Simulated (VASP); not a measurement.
The system is C2H2, in a box.

```
C H
1.0
    12.00000    0.00000    0.00000
     0.00000   12.50000    0.00000
     0.00000    0.00000   13.00000
C H
2 2
Direct
  0.50000 0.50000 0.54640
  0.50000 0.50000 0.45360
  0.50000 0.50000 0.37126
  0.50000 0.50000 0.62874
```

Base run:

```yaml
Program: VASP 6.6.1
Functional: r2SCAN
Potentials_or_basis: VASP PAW PBE potentials, release 64 (C, H)
Cutoff: 580 eV
k_mesh: 1 × 1 × 1
Occupations: gaussian, width 0.01 eV
Spin: no spin polarisation
```

Its results: gap between the frontier levels 7.34 eV; largest force 0.449 eV/Å.

**Question.** After a change of settings the same cell gave: gap between the frontier levels 7.70 eV; largest force 0.738 eV/Å. Which change was it?
A. functional from r2SCAN to PBE; cutoff from 580 eV to 520 eV; further incar settings from ALGO = Normal; EDIFF = 1e-06; NBANDS = 13 to ALGO = Normal; EDIFF = 1e-06; NBANDS = 13; NELMDL = -8
B. functional from r2SCAN to RPBE; cutoff from 580 eV to 520 eV; further incar settings from ALGO = Normal; EDIFF = 1e-06; NBANDS = 13 to ALGO = Normal; EDIFF = 1e-06; NBANDS = 13; NELMDL = -8
C. functional from r2SCAN to HSE06; cutoff from 580 eV to 520 eV
D. dispersion from none to rVV10

**Answer.** C.

Caveats: the PAW data sets were made with another functional, which shifts forces and pressure a little.

Time and hardware: 5 timed runs behind this (inputs of 4 atoms) took 76 s to 28 min of wall time each (median 5.2 min), on one MPI rank of Intel Xeon 6975P-C (Granite Rapids). Of these: RPBE single point, 76 s; PBE single point, 80 s; r2SCAN single point, 5.2 min; HSE06 single point, 5.3 min. Each time covers all that its run computed. The hosts were shared with other jobs, which can slow a run.
